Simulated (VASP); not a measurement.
HfS2, 3 atoms in the cell. The cell holds a slab with vacuum, 3 atoms: a = 3.625 Å, b = 3.625 Å, c = 31.235 Å, α = 90.00°, β = 90.00°, γ = 120.00°. 

- Program: VASP 6.6.1
- Task: single point
- Functional: PBE
- Dispersion: D4
- Potentials or basis: VASP PAW PBE potentials, release 64 (S, Hf_pv)
- Cutoff: 400 eV
- k mesh: 12 × 12 × 1
- Occupations: gaussian, width 0.04 eV
- Spin: no spin polarisation
- Dipole correction: yes
- Further INCAR settings: ALGO = Normal; EDIFF = 1e-06; NBANDS = 18; NELMDL = -8

Potentials or basis: VASP PAW PBE potentials, release 64 (S, Hf_pv).

Run with:

```bash
$ cat potpaw_PBE.64/S/POTCAR potpaw_PBE.64/Hf_pv/POTCAR > POTCAR
$ mpirun -np 1 vasp_std > vasp.out
```

Hardware: 1 thread of Intel Xeon 8481C, on a shared host.

Question: Estimate the wall time of this run.

Answer: Wall time 2.6 min on 1 thread of Intel Xeon 8481C, with other jobs on the host, peak memory 0.35 GiB. Counts: scf iterations 26, k points 19.
